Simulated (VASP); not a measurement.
Write the native input for VASP 6.6.1 that does the following.

```yaml
Task: single point
Functional: PBEsol
Potentials_or_basis: VASP PAW PBE potentials, release 64 (Mn_pv)
Cutoff: 520 eV
k_mesh: 15 × 15 × 12
Occupations: gaussian, width 0.1 eV
Spin: no spin polarisation
Dipole_correction: no
Further_INCAR_settings: ALGO = Fast; EDIFF = 1e-06; NBANDS = 34
```

The structure of Mn lies in POSCAR:

```
Mn
1.0
    3.6627655907      0.0000000000      0.0000000000
   -1.8313827954      3.1720480496      0.0000000000
    0.0000000000      0.0000000000      4.2667030535
Mn
4
Direct
    0.0000000000      0.0000000000      0.2500000000
    0.0000000000      0.0000000000      0.7500000000
    0.3333333333      0.6666666667      0.7500000000
    0.6666666667      0.3333333333      0.2500000000
```

This isn't the form of Mn at room conditions, which is a 58-atom cubic cell.

One way to write it, as run:

INCAR

```
ALGO = Fast ; EDIFF = 1E-6
ENCUT = 520 ; GGA = PS
ISIF = 2 ; ISMEAR = 0
LASPH = True ; LCHARG = False
LREAL = False ; LWAVE = False
NBANDS = 34 ; NELM = 80
PREC = Accurate ; SIGMA = 0.1
```

KPOINTS

```
k-points
0
Gamma
  15 15 12
```

Potentials or basis: VASP PAW PBE potentials, release 64 (Mn_pv).

Run with:

```bash
$ cat potpaw_PBE.64/Mn_pv/POTCAR > POTCAR
$ mpirun -np 1 vasp_std > vasp.out
```

It gave:

The pressure is 0.8 GPa. The band gap on the k mesh is zero (bands 26 and 27 overlap by 1.09 eV).

Caveat: the PAW data sets were made with another functional, which shifts forces and pressure a little; the run has no spin polarisation.

Run time: 7.6 min on 1 thread of Intel Xeon 8259CL, on a shared host, peak memory 0.33 GiB.
